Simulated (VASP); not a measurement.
# W4S9 (a cell with a defect) in VASP: relaxation of the atoms with PBE

Aim: the relaxation of the atoms of W4S9 (a cell with a defect) with PBE.

Everything below comes from runs of VASP 6.6.1. Logs are shortened: lines on timing, memory, paths and dates and some standing lists are left out, and cuts for length are marked.

## (1) The cell of the first run

The cell holds a defect, 13 atoms: a = 6.375 Å, b = 6.375 Å, c = 8.332 Å, α = 67.50°, β = 67.50°, γ = 60.00°.

## (2) Relaxation of the atoms, PBE (with an interstitial atom)

Contents of INCAR:

```
PREC     = Accurate       # precision mode
ENCUT    = 520            # plane-wave cutoff, eV
EDIFF    = 1E-6           # SCF threshold, eV
ISMEAR   = 0              # smearing method
SIGMA    = 0.02           # smearing width, eV
LREAL    = False          # projectors in reciprocal space
LASPH    = True           # aspherical terms in the spheres
NELM     = 100            # most SCF steps
ALGO     = Normal         # electronic algorithm
ISIF     = 2              # what is computed and relaxed
LWAVE    = False          # write WAVECAR
LCHARG   = False          # write CHGCAR
GGA      = PE             # functional
IBRION   = 2              # ionic algorithm
NSW      = 80             # ionic steps
EDIFFG   = -0.02          # ionic threshold
KPAR     = 4
```

Contents of KPOINTS:

```
Automatic mesh
0
Gamma
  3 3 3
```

Contents of POSCAR:

```
W4S9
1.0
    3.1877474230      5.5213404984      0.0000000000
    6.3754948460      0.0000000000      0.0000000000
    3.1877474230      1.8404468328     -7.4744429926
W S
4 9
Direct
    0.0006774473      0.0006774473      0.9979676581
    0.0006774473      0.5006774473      0.9979676581
    0.5006774473      0.0006774473      0.9979676581
    0.5006774473      0.5006774473      0.9979676581
    0.4040743331      0.4040743331      0.7877770007
    0.4040743331      0.9040743331      0.7877770007
    0.9040743331      0.4040743331      0.7877770007
    0.9040743331      0.9040743331      0.7877770007
    0.2639482196      0.2639482196      0.2081553412
    0.2639482196      0.7639482196      0.2081553412
    0.7639482196      0.2639482196      0.2081553412
    0.7639482196      0.7639482196      0.2081553412
    0.8484972566      0.8379733279      0.4635554522
```

Potentials or basis: VASP PAW PBE potentials, release 64 (W_sv, S).

The run is started by

```bash
$ cat potpaw_PBE.64/W_sv/POTCAR potpaw_PBE.64/S/POTCAR > POTCAR
$ mpirun -np 4 vasp_std > vasp.out
```

OUTCAR:

```text
PREC = Accurate
   ENCUT = 520
   EDIFF = 1E-6
   ISMEAR = 0
   LREAL = False
   LASPH = True
   NELM = 100
   ISIF = 2
   GGA = PE
   IBRION = 2
   NSW = 80
   EDIFFG = -0.02

 ion  position               nearest neighbor table
   1  0.001  0.001  0.998-  12 2.42  11 2.42  10 2.42   7 2.42   8 2.42   6 2.42   2 3.19   2 3.19
                             3 3.19   4 3.19   3 3.19   4 3.19
   2  0.001  0.501  0.998-  11 2.42  12 2.42   9 2.42   8 2.42   7 2.42   5 2.42   1 3.19   1 3.19
                             4 3.19   3 3.19   3 3.19   4 3.19
   3  0.501  0.001  0.998-  10 2.42   9 2.42  12 2.42   5 2.42   6 2.42   8 2.42   4 3.19   4 3.19
                             2 3.19   1 3.19   1 3.19   2 3.19
   4  0.501  0.501  0.998-   9 2.42  10 2.42  11 2.42   6 2.42   5 2.42   7 2.42   3 3.19   3 3.19
                             1 3.19   2 3.19   1 3.19   2 3.19
   5  0.404  0.404  0.788-   3 2.42   4 2.42   2 2.42
   6  0.404  0.904  0.788-   4 2.42   3 2.42   1 2.42
   7  0.904  0.404  0.788-   1 2.42   2 2.42   4 2.42
   8  0.904  0.904  0.788-   2 2.42   1 2.42   3 2.42
   9  0.264  0.264  0.208-   4 2.42   3 2.42   2 2.42
  10  0.264  0.764  0.208-   3 2.42   4 2.42   1 2.42  13 2.64
  11  0.764  0.264  0.208-   2 2.42   1 2.42   4 2.42  13 2.68
  12  0.764  0.764  0.208-   1 2.42   2 2.42   3 2.42  13 2.63
  13  0.848  0.838  0.464-  12 2.63  10 2.64  11 2.68

  LATTYP: Found a trigonal (rhomboedric) cell.
 ALAT       =     8.3316430689
 COS(alpha) =     0.7072233146

  Lattice vectors:

 A1 = (   0.0000000000,  -3.6808936656,  -7.4744429926)
 A2 = (  -3.1877474230,   1.8404468328,  -7.4744429926)
 A3 = (   3.1877474230,   1.8404468328,  -7.4744429926)

Analysis of symmetry for initial positions (statically):
=====================================================================
 Subroutine PRICEL returns:
 Original cell was already a primitive cell.

 Routine SETGRP: Setting up the symmetry group for a
 trigonal (rhombohedral) supercell.

 Subroutine GETGRP returns: Found  1 space group operations
 (whereof  1 operations were pure point group operations)
 out of a pool of 12 trial point group operations.

The static configuration has the point symmetry C_1 .

Analysis of symmetry for dynamics (positions and initial velocities):
=====================================================================
 Subroutine PRICEL returns:
 Original cell was already a primitive cell.

 Routine SETGRP: Setting up the symmetry group for a
 trigonal (rhombohedral) supercell.

 Subroutine GETGRP returns: Found  1 space group operations
 (whereof  1 operations were pure point group operations)
 out of a pool of 12 trial point group operations.

The dynamic configuration has the point symmetry C_1 .

 Subroutine INISYM returns: Found  1 space group operations
 (whereof  1 operations are pure point group operations),
 and found     1 'primitive' translations

----------------------------------------------------------------------------------------

                                     Primitive cell

  volume of cell :     263.1099

  direct lattice vectors                    reciprocal lattice vectors
     3.187747423  5.521340498  0.000000000     0.000000000  0.181115438  0.044596411
     6.375494846  0.000000000  0.000000000     0.156850570 -0.090557719  0.044596411
     3.187747423  1.840446833 -7.474442993     0.000000000  0.000000000 -0.133789234

  length of vectors
     6.375494846  6.375494846  8.331643069     0.186525177  0.186525177  0.133789234

  position of ions in fractional coordinates (direct lattice)
     0.000677447  0.000677447  0.997967658
     0.000677447  0.500677447  0.997967658
     0.500677447  0.000677447  0.997967658
     0.500677447  0.500677447  0.997967658
     0.404074333  0.404074333  0.787777001
     0.404074333  0.904074333  0.787777001
     0.904074333  0.404074333  0.787777001
     0.904074333  0.904074333  0.787777001
     0.263948220  0.263948220  0.208155341
     0.263948220  0.763948220  0.208155341
     0.763948220  0.263948220  0.208155341
     0.763948220  0.763948220  0.208155341
     0.848497257  0.837973328  0.463555452

  ion indices of the primitive-cell ions
   primitive index   ion index
                 1           1
                 2           2
                 3           3
                 4           4
                 5           5
                 6           6
                 7           7
                 8           8
                 9           9
                10          10
                11          11
                12          12
                13          13

----------------------------------------------------------------------------------------

 KPOINTS: Automatic mesh

Automatic generation of k-mesh.
 Grid dimensions read from file:
 generate k-points for:    3    3    3

 Generating k-lattice:

  Cartesian coordinates                     Fractional coordinates (reciprocal lattice)
     0.000000000  0.060371813  0.014865470     0.333333333  0.000000000  0.000000000
     0.052283523 -0.030185906  0.014865470    -0.000000000  0.333333333 -0.000000000
     0.000000000  0.000000000 -0.044596411     0.000000000  0.000000000  0.333333333

  Length of vectors
     0.062175059  0.062175059  0.044596411

  Shift w.r.t. Gamma in fractional coordinates (k-lattice)
     0.000000000  0.000000000  0.000000000

 Subroutine IBZKPT returns following result:
 ===========================================

 Found     14 irreducible k-points:

 Following reciprocal coordinates:
            Coordinates               Weight
  0.000000  0.000000  0.000000      1.000000
  0.333333  0.000000  0.000000      2.000000
  0.000000  0.333333 -0.000000      2.000000
 -0.333333 -0.333333 -0.333333      2.000000
  0.333333  0.333333  0.000000      2.000000
  0.000000  0.333333  0.333333      2.000000
 -0.333333  0.000000 -0.333333      2.000000
 -0.333333  0.333333 -0.000000      2.000000
 -0.333333  0.333333  0.333333      2.000000
 -0.333333  0.333333 -0.333333      2.000000
  0.000000  0.000000  0.333333      2.000000
 -0.333333  0.000000  0.333333      2.000000
 -0.000000 -0.333333  0.333333      2.000000
  0.333333  0.333333 -0.333333      2.000000
   k-points           NKPTS =     14   k-points in BZ     NKDIM =     14   number of bands    NBANDS=     66
   number of dos      NEDOS =    301   number of ions     NIONS =     13
   total plane-waves  NPLWV = 147456
   dimension x,y,z NGX =    48 NGY =   48 NGZ =   64
   dimension x,y,z NGXF=    96 NGYF=   96 NGZF=  128
   ions per type =               4   9
   NGX,Y,Z   is equivalent  to a cutoff of  12.52, 12.52, 12.77 a.u.
   NGXF,Y,Z  is equivalent  to a cutoff of  25.03, 25.03, 25.54 a.u.
 SYSTEM =  unknown system
   PREC   = accura    normal or accurate (medium, high low for compatibility)
   ISTART =      0    job   : 0-new  1-cont  2-samecut
   ICHARG =      2    charge: 1-file 2-atom 10-const
   ISPIN  =      1    spin polarized calculation?
   LNONCOLLINEAR =      F non collinear calculations
   LSORBIT =      F    spin-orbit coupling
   LASPH  =      T    aspherical Exc in radial PAW
   ENCUT  =  520.0 eV  38.22 Ry    6.18 a.u.  11.85 11.85 15.49*2*pi/ulx,y,z
   NELM   =    100;   NELMIN=  2; NELMDL= -5     # of ELM steps
   EDIFF  = 0.1E-05   stopping-criterion for ELM
   LREAL  =      F    real-space projection
   EDIFFG = -.2E-01   stopping-criterion for IOM
   NSW    =     80    number of steps for IOM
   IBRION =      2    ionic relax: 0-MD 1-quasi-New 2-CG
   NFREE  =      1    steps in history (QN), initial steepest desc. (CG)
   ISIF   =      2    stress and relaxation
   ISYM   =      2    0-nonsym 1-usesym 2-fastsym
   POTIM  = 0.5000    time-step for ionic-motion
   TEBEG  =    0.0;   TEEND  =   0.0 temperature during run
   PSTRESS=    0.0 pullay stress
   NELECT =     110.0000    total number of electrons
   NUPDOWN=      -1.0000    fix difference up-down
   EMIN   =  10.00;   EMAX   =-10.00  energy-range for DOS
   EFERMI =   0.00;   METHOD = LEGACY
   ISMEAR =     0;   SIGMA  =   0.02  broadening in eV -4-tet -1-fermi 0-gaus
   EFERMI_NEDOS =   21; number of points for ismear=-14 and -15
   IALGO  =     38    algorithm
   IMIX   =      4    mixing-type and parameters
     AMIX     =   0.40;   BMIX     =  1.00
     AMIX_MAG =   1.60;   BMIX_MAG =  1.00
  volume/ion in A,a.u.               =      20.24       136.58
  Fermi-wavevector in a.u.,A,eV,Ry     =   1.224127  2.313265 20.388167  1.498488
  Thomas-Fermi vector in A             =   2.359213
   LORBIT       =      0    0 simple, 1 ext, 2 COOP (PROOUT), +10 PAW based schemes
   GGA     = PE    functional components
   LHFCALC =     F    Hartree Fock is set to
   AEXX    =    0.0000 exact exchange contribution
   IVDW    =     0    specifies the selected vdW correction
   LEPSILON=     F    determine dielectric tensor
   LRPA    =     F    only Hartree local field effects (RPA)
 conjugate gradient relaxation of ions
 non-spin polarized calculation
 Gauss-broadening in eV      SIGMA  =   0.02
  energy-cutoff  :      520.00
  volume of cell :      263.11
 maximum number of plane-waves:      7114
   NGX = 23   NGY = 23   NGZ = 31

--------------------------------------- Ionic step        1  -------------------------------------------

 number of electron     110.0000002 magnetization

 Free energy of the ion-electron system (eV)
  ---------------------------------------------------
  ext. energy  EPLUGINS =         0.00000000
  ---------------------------------------------------
  free energy    TOTEN  =       -95.40202061 eV

  energy without entropy =      -95.39952057  energy(sigma->0) =      -95.40077059

------------------------ aborting loop because EDIFF is reached ----------------------------------------

  FORCE on cell =-STRESS in cart. coord.  units (eV):
  Direction    XX          YY          ZZ          XY          YZ          ZX
  --------------------------------------------------------------------------------------
  -------------------------------------------------------------------------------------
  Total        1.3176141      1.2490059      4.3370191     -0.0804003     -0.1182562      0.2779893
  in kB        8.0234572      7.6056757     26.4097721     -0.4895883     -0.7201071      1.6927837
  external PRESSURE =      14.0129683 kB  Pullay stress =       0.0000000 kB
[... 122 lines left out ...]
  FREE ENERGIE OF THE ION-ELECTRON SYSTEM (eV)
  ---------------------------------------------------
  free  energy   TOTEN  =       -95.5678011567 eV

  energy  without entropy=      -95.5677745637  energy(sigma->0) =      -95.56778786

[... ionic steps 4 to 10 ...]

--------------------------------------- Ionic step       11  -------------------------------------------

 number of electron     110.0000009 magnetization

------------------------ aborting loop because EDIFF is reached ----------------------------------------

  FORCE on cell =-STRESS in cart. coord.  units (eV):
  Direction    XX          YY          ZZ          XY          YZ          ZX
  --------------------------------------------------------------------------------------
  -------------------------------------------------------------------------------------
  Total        0.5937936      0.6397557      3.4442818      0.0436999      0.0946764     -0.1946937
  in kB        3.6158371      3.8957178     20.9735523      0.2661052      0.5765210     -1.1855645
  external PRESSURE =       9.4950357 kB  Pullay stress =       0.0000000 kB
[... 79 lines left out ...]
  energy  without entropy=      -95.6716234951  energy(sigma->0) =      -95.67162356

--------------------------------------- Ionic step       13  -------------------------------------------

 number of electron     110.0000009 magnetization

 Free energy of the ion-electron system (eV)
  ---------------------------------------------------
  ext. energy  EPLUGINS =         0.00000000
  ---------------------------------------------------
  free energy    TOTEN  =       -95.67169637 eV

  energy without entropy =      -95.67169622  energy(sigma->0) =      -95.67169629

 E-fermi :   5.6769     XC(G=0):  -9.9627

 val. band max:        5.6145337762   @ k =   0.3333   0.3333   0.0000
 cond. band min:       5.7393937621   @ k =  -0.3333   0.3333  -0.0000
 fundamental gap:      0.1248599859
 Fermi energy:         5.6769437320

 k-point     1 :       0.0000    0.0000    0.0000
  band No.  band energies     occupation
      1     -68.8989      2.00000
      2     -68.8866      2.00000
      3     -68.8857      2.00000
      4     -68.7882      2.00000
      5     -33.3282      2.00000
      6     -33.2729      2.00000
[... 995 lines left out ...]
  FREE ENERGIE OF THE ION-ELECTRON SYSTEM (eV)
  ---------------------------------------------------
  free  energy   TOTEN  =       -95.6716963651 eV

  energy  without entropy=      -95.6716962225  energy(sigma->0) =      -95.67169629

 reached required accuracy - stopping structural energy minimisation
```

Wall time 9.6 min (4 MPI ranks of Intel Xeon Platinum 8488C (Sapphire Rapids), shared host); peak memory 0.51 GiB.

What came out:

| Property | Result |
| --- | --- |
| Free energy | -95.6717 eV |
| Energy gained by relaxing | 20.7 meV/atom |
| Ionic steps | 13 |
| Pressure after relaxing | 0.9 GPa |
| Largest force after relaxing | 0.014 eV/Å |
| Band gap on the k mesh | 0.12 eV |

Forces in eV/Å, atoms in the order of the input:
```
W    0.002 -0.001  0.003
W   -0.002 -0.007 -0.008
W   -0.005  0.002 -0.004
W    0.005  0.005 -0.008
S    0.004 -0.002  0.001
S   -0.001 -0.006  0.002
S    0.008 -0.005  0.010
S    0.006  0.004  0.001
S   -0.002  0.001 -0.001
S   -0.001  0.009  0.004
S    0.003 -0.002 -0.003
S   -0.009 -0.005  0.005
S   -0.008  0.005 -0.002
```

Step by step:
| step | energy change (eV) | largest force (eV/Å) | pressure (GPa) |
| --- | --- | --- | --- |
| 1 | 0.0000 | 1.3082 | 1.40 |
| 2 | -0.0887 | 1.0687 | 1.24 |
| 3 | -0.1658 | 1.2586 | 1.18 |
| 4 | -0.2136 | 0.9106 | 0.98 |
| 5 | -0.2589 | 0.2210 | 0.67 |
| 6 | -0.2590 | 0.2270 | 0.66 |
| 7 | -0.2649 | 0.1778 | 0.74 |
| 8 | -0.2677 | 0.1642 | 0.85 |
| 9 | -0.2693 | 0.0482 | 0.93 |
| 10 | -0.2694 | 0.0416 | 0.95 |
| 11 | -0.2696 | 0.0273 | 0.95 |
| 12 | -0.2696 | 0.0239 | 0.95 |
| 13 | -0.2697 | 0.0141 | 0.93 |

Final structure:
```
CELL_PARAMETERS angstrom
3.18775 5.52134 0.00000
6.37549 0.00000 0.00000
3.18775 1.84045 -7.47444
ATOMIC_POSITIONS crystal
W 0.00207 0.00233 0.99359
W 0.00241 0.50190 0.99408
W 0.50184 0.00263 0.99373
W 0.50164 0.50188 0.99412
S 0.40588 0.40606 0.78220
S 0.41136 0.90212 0.78409
S 0.90161 0.41276 0.78401
S 0.90250 0.90221 0.78409
S 0.26492 0.26479 0.20537
S 0.26398 0.76638 0.20337
S 0.76627 0.26364 0.20385
S 0.76630 0.76640 0.20330
S 0.83252 0.81968 0.51335
```

Caveat: the cell differs from its parent crystal (with an interstitial atom); spin-orbit coupling is left out, which moves the levels of the heavy elements.
